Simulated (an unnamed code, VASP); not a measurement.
Two plane-wave programs on Al2Ru

File INCAR:

```
SYSTEM = Al2Ru
PREC     = Accurate       ! precision mode
ENCUT    = 520            ! plane-wave cutoff, eV
EDIFF    = 1E-6           ! SCF threshold, eV
ISMEAR   = 0              ! smearing method
SIGMA    = 0.03           ! smearing width, eV
LREAL    = .FALSE.        ! projectors in reciprocal space
LASPH    = .TRUE.         ! aspherical terms in the spheres
NELM     = 60             ! most SCF steps
ALGO     = Fast           ! electronic algorithm
ISIF     = 2              ! what is computed and relaxed
LWAVE    = .FALSE.        ! write WAVECAR
LCHARG   = .FALSE.        ! write CHGCAR
NBANDS   = 29             ! bands
```

File KPOINTS:

```
Automatic mesh
0
G
  10 10 10
  0 0 0
```

The input POSCAR:

```
Al2Ru
1.0
    0.0000000000      3.8883084143      4.2747107179
    2.2229182926      0.0000000000      4.2747107179
    2.2229182926      3.8883084143      0.0000000000
Al Ru
4 2
Direct
    0.0788992938      0.4211007062      0.0788992938
    0.4211007062      0.0788992938      0.4211007062
    0.1711007062      0.8288992938      0.1711007062
    0.8288992938      0.1711007062      0.8288992938
    0.7500000000      0.7500000000      0.7500000000
    0.5000000000      0.5000000000      0.5000000000
```

Input for the unnamed code:

```yaml
crystal:
  lattice:
    - [0.0, 3.8883084143, 4.2747107179]
    - [2.2229182926, 0.0, 4.2747107179]
    - [2.2229182926, 3.8883084143, 0.0]
  atoms:
    - { symbol: Al, position: [0.0788992938, 0.4211007062, 0.0788992938] }
    - { symbol: Al, position: [0.4211007062, 0.0788992938, 0.4211007062] }
    - { symbol: Al, position: [0.1711007062, 0.8288992938, 0.1711007062] }
    - { symbol: Al, position: [0.8288992938, 0.1711007062, 0.8288992938] }
    - { symbol: Ru, position: [0.75, 0.75, 0.75] }
    - { symbol: Ru, position: [0.5, 0.5, 0.5] }
basis:
  ecutwfc: 420
kpoints:
  mp_grid: { grid: [10, 10, 10] }
hamiltonian:
  xc: lda
  pseudopotentials: { kind: paw, paw: { folder: soft_1 } }
scf:
  occupations: { method: gaussian, width: 0.03 }
output:
  forces: true
  stress: true
  eigenvalues: true
```

Change from the starting cell: volume 12.316 Å^3 an atom, stretch along a over the lengths across it, relative to the relaxed cell 0.9703.

Alike in both runs: task single point; functional LDA; k mesh 10 × 10 × 10; occupations gaussian, width 0.03 eV; no spin polarisation.

|  | VASP | unnamed code |
| --- | --- | --- |
| version | VASP 6.6.1 | unnamed code |
| potentials or method | VASP PAW LDA potentials, release 64 (Al, Ru_pv), cutoff 520 eV | scalar-relativistic, plane waves, PAW |
| valence electrons in the cell | 40 | 44 |

|  | VASP | unnamed code | unnamed code less VASP |
| --- | --- | --- | --- |
| gap on the k mesh at the Fermi level (eV) | none | none | - |
| pressure (GPa) | 20.0 | 19.3 | -0.69 |
| traceless stress, the component that is largest in VASP (GPa) | 7.73 | 7.68 | -0.047 |
| rms of the force components (eV/Å) | 0.120 | 0.117 | -0.0029 |

LDA's correlation is that of Perdew and Zunger in VASP and of Perdew and Wang (1992) in the unnamed code. Atom by atom the forces differ by 0.003 eV/Å (rms over components). A gap of «none» marks a metal or a gap that the smearing closes. VASP's potentials hold 40 valence electrons a cell and the unnamed code's 44, so a difference there can come from the potentials and not from the codes.

Cost of the runs:

|  | unnamed code | VASP |
| --- | --- | --- |
| wall time | 9.9 s | not given |
| run on | 4 threads | 1 core |
| processor | Arm Neoverse N1 | AMD EPYC 7R13 |
| launch command | `dft run input.yaml --threads 4 --pin off --max-ram 8192MiB --backend cpu --events-out ev --progress --plain --runs-dir out` | `mpirun -np 1 vasp_std > vasp.out` |

Each time is that of a single run on a host shared with other jobs, which can slow it. A time includes anything else that the run computed. The unnamed code was a development build.
